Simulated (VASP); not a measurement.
# SnS2 (P-3m1) in VASP: a series of runs, part 2 of 2

VASP 6.6.1. The steps go on from the part before.

## (3) Single point, HSE06 (uniaxial z strain -1.0%)

The input, POSCAR:

```
SnS2
1.0
    3.6607548065      0.0000000000      0.0000000000
   -1.8303774033      3.1703066595      0.0000000000
    0.0000000000      0.0000000000      5.9021630483
Sn S
1 2
Direct
    0.0000000000      0.0000000000      0.0000000000
    0.3333333333      0.6666666667      0.2478387914
    0.6666666667      0.3333333333      0.7521612086
```

The input, INCAR.step1:

```
PREC = Accurate
ENCUT = 400
EDIFF = 1E-5
ISMEAR = 0
SIGMA = 0.01
LREAL = False
LASPH = True
NELM = 120
ALGO = Normal
ISIF = 2
LWAVE = True
NBANDS = 20
GGA = PE
GGA_COMPAT = False
KPAR = 4
```

The input, INCAR.step2:

```
PREC = Accurate
ENCUT = 400
EDIFF = 1E-6
ISMEAR = 0
SIGMA = 0.01
LREAL = False
LASPH = True
NELM = 120
ALGO = Normal
ISIF = 2
LWAVE = False
LCHARG = True
GGA = PE
LHFCALC = True
HFSCREEN = 0.2079
PRECFOCK = Normal
LVHAR = True
NBANDS = 20
ISTART = 1
GGA_COMPAT = False
KPAR = 4
```

The input, KPOINTS:

```
regular mesh
0
Gamma
  6 6 4
```

Potentials or basis: VASP PAW PBE potentials, release 64 (Sn_d, S).

Command:

```sh
cat potpaw_PBE.64/Sn_d/POTCAR potpaw_PBE.64/S/POTCAR > POTCAR
cp INCAR.step1 INCAR
mpirun -np 4 vasp_std > vasp.out
cp INCAR.step2 INCAR
mpirun -np 4 vasp_std > vasp.out
```

OUTCAR:

```text
PREC = Accurate
   ENCUT = 400
   EDIFF = 1E-6
   ISMEAR = 0
   LREAL = False
   LASPH = True
   NELM = 120
   ISIF = 2
   GGA = PE
   LHFCALC = True
   HFSCREEN = 0.2079
   PRECFOCK = Normal
   ISTART = 1

 ion  position               nearest neighbor table
   1  0.000  0.000  0.000-   2 2.57   3 2.57   3 2.57   2 2.57   3 2.57   2 2.57
   2  0.333  0.667  0.248-   1 2.57   1 2.57   1 2.57
   3  0.667  0.333  0.752-   1 2.57   1 2.57   1 2.57

  LATTYP: Found a hexagonal cell.
 ALAT       =     3.6607548065
 C/A-ratio  =     1.6122803521

  Lattice vectors:

 A1 = (   3.6607548065,   0.0000000000,   0.0000000000)
 A2 = (  -1.8303774033,   3.1703066595,   0.0000000000)
 A3 = (   0.0000000000,   0.0000000000,   5.9021630483)

Analysis of symmetry for initial positions (statically):
=====================================================================
 Subroutine PRICEL returns:
 Original cell was already a primitive cell.

 Routine SETGRP: Setting up the symmetry group for a
 hexagonal supercell.

 Subroutine GETGRP returns: Found 12 space group operations
 (whereof 12 operations were pure point group operations)
 out of a pool of 24 trial point group operations.

The static configuration has the point symmetry D_3d.

Analysis of symmetry for dynamics (positions and initial velocities):
=====================================================================
 Subroutine PRICEL returns:
 Original cell was already a primitive cell.

 Routine SETGRP: Setting up the symmetry group for a
 hexagonal supercell.

 Subroutine GETGRP returns: Found 12 space group operations
 (whereof 12 operations were pure point group operations)
 out of a pool of 24 trial point group operations.

The dynamic configuration has the point symmetry D_3d.

 Subroutine INISYM returns: Found 12 space group operations
 (whereof 12 operations are pure point group operations),
 and found     1 'primitive' translations

----------------------------------------------------------------------------------------

                                     Primitive cell

  volume of cell :      68.4988

  direct lattice vectors                    reciprocal lattice vectors
     3.660754806  0.000000000  0.000000000     0.273167708  0.157713450  0.000000000
    -1.830377403  3.170306660  0.000000000     0.000000000  0.315426899  0.000000000
     0.000000000  0.000000000  5.902163048     0.000000000  0.000000000  0.169429409

  length of vectors
     3.660754806  3.660754807  5.902163048     0.315426899  0.315426899  0.169429409

  position of ions in fractional coordinates (direct lattice)
     0.000000000  0.000000000  0.000000000
     0.333333333  0.666666667  0.247838791
     0.666666667  0.333333333  0.752161209

  ion indices of the primitive-cell ions
   primitive index   ion index
                 1           1
                 2           2
                 3           3

----------------------------------------------------------------------------------------

 KPOINTS: regular mesh
[... 25 lines left out ...]
  0.000000  0.000000  0.000000      1.000000
  0.166667  0.000000  0.000000      6.000000
  0.333333  0.000000  0.000000      6.000000
  0.500000  0.000000  0.000000      3.000000
  0.166667  0.166667  0.000000      6.000000
  0.333333  0.166667  0.000000     12.000000
[... 16 lines left out ...]
  0.333333  0.166667  0.500000     12.000000
  0.333333  0.333333  0.500000      2.000000
   k-points           NKPTS =     24   k-points in BZ     NKDIM =    144   number of bands    NBANDS=     20
   number of dos      NEDOS =    301   number of ions     NIONS =      3
   total plane-waves  NPLWV =  23040
   dimension x,y,z NGX =    24 NGY =   24 NGZ =   40
   dimension x,y,z NGXF=    48 NGYF=   48 NGZF=   80
   ions per type =               1   2
   NGX,Y,Z   is equivalent  to a cutoff of  10.90, 10.90, 11.27 a.u.
   NGXF,Y,Z  is equivalent  to a cutoff of  21.80, 21.80, 22.53 a.u.
 SYSTEM =  unknown system
   PREC   = accura    normal or accurate (medium, high low for compatibility)
   ISTART =      1    job   : 0-new  1-cont  2-samecut
   ICHARG =      0    charge: 1-file 2-atom 10-const
   ISPIN  =      1    spin polarized calculation?
   LNONCOLLINEAR =      F non collinear calculations
   LSORBIT =      F    spin-orbit coupling
   LASPH  =      T    aspherical Exc in radial PAW
   ENCUT  =  400.0 eV  29.40 Ry    5.42 a.u.   5.97  5.97  9.62*2*pi/ulx,y,z
   NELM   =    120;   NELMIN=  2; NELMDL=  0     # of ELM steps
   EDIFF  = 0.1E-05   stopping-criterion for ELM
   LREAL  =      F    real-space projection
   EDIFFG = 0.1E-04   stopping-criterion for IOM
   NSW    =      0    number of steps for IOM
   IBRION =     -1    ionic relax: 0-MD 1-quasi-New 2-CG
   NFREE  =      0    steps in history (QN), initial steepest desc. (CG)
   ISIF   =      2    stress and relaxation
   ISYM   =      3    0-nonsym 1-usesym 2-fastsym
   POTIM  = 0.5000    time-step for ionic-motion
   TEBEG  =    0.0;   TEEND  =   0.0 temperature during run
   PSTRESS=    0.0 pullay stress
   NELECT =      26.0000    total number of electrons
   NUPDOWN=      -1.0000    fix difference up-down
   EMIN   =  10.00;   EMAX   =-10.00  energy-range for DOS
   EFERMI =   0.00;   METHOD = LEGACY
   ISMEAR =     0;   SIGMA  =   0.01  broadening in eV -4-tet -1-fermi 0-gaus
   EFERMI_NEDOS =   21; number of points for ismear=-14 and -15
   IALGO  =     38    algorithm
   IMIX   =      1    mixing-type and parameters
     AMIX     =   0.40;   BMIX     =  1.00
     AMIX_MAG =   1.60;   BMIX_MAG =  1.00
  volume/ion in A,a.u.               =      22.83       154.08
  Fermi-wavevector in a.u.,A,eV,Ry     =   1.185327  2.239944 19.116192  1.405001
  Thomas-Fermi vector in A             =   2.321523
   LORBIT       =      0    0 simple, 1 ext, 2 COOP (PROOUT), +10 PAW based schemes
   GGA     = PE    functional components
   LHFCALC =     T    Hartree Fock is set to
   PRECFOCK=normal    Normal, Fast or Accurate (Low or Medium for compatibility)
   ENCUT4O =  -1.0   cutoff for four orbital integrals eV
   NKREDX  =     1    reduce k-point grid by
   NKREDY  =     1    reduce k-point grid by
   NKREDZ  =     1    reduce k-point grid by
   AEXX    =    0.2500 exact exchange contribution
   HFSCREEN=    0.2079 screening length (either q_TF or 0.3 A-1)
   HFSCREENC=   0.2079 screening length for correlation (either q_TF or 0.3 A-1)
   ENCUTFOCK=  -1.0 apply spherical cutoff to Coloumb kernel
   IVDW    =     0    specifies the selected vdW correction
   LEPSILON=     F    determine dielectric tensor
   LRPA    =     F    only Hartree local field effects (RPA)
 non-spin polarized calculation
 Gauss-broadening in eV      SIGMA  =   0.01
  energy-cutoff  :      400.00
  volume of cell :       68.50
 maximum number of plane-waves:      1272
  NGX = 18; NGY = 18; NGZ = 30

 number of electron      26.0000003 magnetization

 Free energy of the ion-electron system (eV)
  ---------------------------------------------------
  ext. energy  EPLUGINS =         0.00000000
  ---------------------------------------------------
  free energy    TOTEN  =       -16.18279192 eV

  energy without entropy =      -16.18279192  energy(sigma->0) =      -16.18279192

 E-fermi :   4.0681     XC(G=0):  -7.9447

 val. band max:        3.9438441632   @ k =   0.0000   0.0000   0.0000
 cond. band min:       6.2827195139   @ k =   0.5000   0.0000   0.2500
 fundamental gap:      2.3388753507
 Fermi energy:         4.0680841507

 k-point     1 :       0.0000    0.0000    0.0000
  band No.  band energies     occupation
      1     -18.9137      2.00000
      2     -18.9137      2.00000
      3     -18.8526      2.00000
      4     -18.8263      2.00000
      5     -18.8263      2.00000
      6     -11.1576      2.00000
[... 541 lines left out ...]
     19      14.7198      0.00000
     20      14.7694      0.00000

------------------------ aborting loop because EDIFF is reached ----------------------------------------

  FORCE on cell =-STRESS in cart. coord.  units (eV):
  Direction    XX          YY          ZZ          XY          YZ          ZX
  --------------------------------------------------------------------------------------
  -------------------------------------------------------------------------------------
  Total       -0.0773614     -0.0773614      0.0231428      0.0000000      0.0000000      0.0000000
  in kB       -1.8094722     -1.8094722      0.5413059      0.0000000      0.0000000      0.0000000
  external PRESSURE =      -1.0258795 kB  Pullay stress =       0.0000000 kB

 VOLUME and BASIS-vectors are now :
 -----------------------------------------------------------------------------
  energy-cutoff  :      400.00
  volume of cell :       68.50
      direct lattice vectors                 reciprocal lattice vectors
     3.660754806  0.000000000  0.000000000     0.273167708  0.157713450  0.000000000
    -1.830377403  3.170306660  0.000000000     0.000000000  0.315426899  0.000000000
     0.000000000  0.000000000  5.902163048     0.000000000  0.000000000  0.169429409

 POSITION                                       TOTAL-FORCE (eV/Angst)
 -----------------------------------------------------------------------------------
      0.00000      0.00000      0.00000         0.000000      0.000000      0.000000
     -0.00000      2.11354      1.46278        -0.000000      0.000000     -0.273281
      1.83038      1.05677      4.43938         0.000000      0.000000      0.273281
 -----------------------------------------------------------------------------------
    total drift:                               -0.000001      0.000001      0.000006

  FREE ENERGIE OF THE ION-ELECTRON SYSTEM (eV)
  ---------------------------------------------------
  free  energy   TOTEN  =       -16.1827919205 eV

  energy  without entropy=      -16.1827919205  energy(sigma->0) =      -16.18279192
```

Wall time 24 min (4 MPI ranks of Oxide Virtual Turin-like, shared host); peak memory 0.25 GiB.

Results:

| Item | Value |
| --- | --- |
| Free energy | -16.1828 eV |
| Pressure | -0.1 GPa |
| Largest force | 0.273 eV/Å |
| Band gap on the k mesh | 2.34 eV (least direct gap 2.77 eV) |

Forces on the atoms (eV/Å):
```
Sn   0.000  0.000  0.000
S    0.000  0.000 -0.273
S    0.000  0.000  0.273
```

Levels at points of the mesh, in eV from the valence-band top:
```
           k point  band 11  band 12  band 13  band 14  band 15  band 16
(0.00, 0.00, 0.00)    -0.34    -0.34     0.00     2.89     4.60     6.53
(0.50, 0.00, 0.00)    -2.73    -1.01    -0.26     2.55     5.52     7.00
(0.00, 0.00, 0.50)    -0.76    -0.20    -0.20     4.05     4.68     6.26
(0.50, 0.00, 0.50)    -1.94    -0.75    -0.61     2.38     5.74     6.70
```

Caveat: the cell differs from its parent crystal (uniaxial z strain -1.0%); the PAW data sets were made with another functional, which shifts forces and pressure a little; spin-orbit coupling is left out, which moves the levels of the heavy elements; this functional lacks dispersion, which binds layers or chains, so the pressure and a relaxed spacing across them are unreliable. A k mesh can miss the band edges.
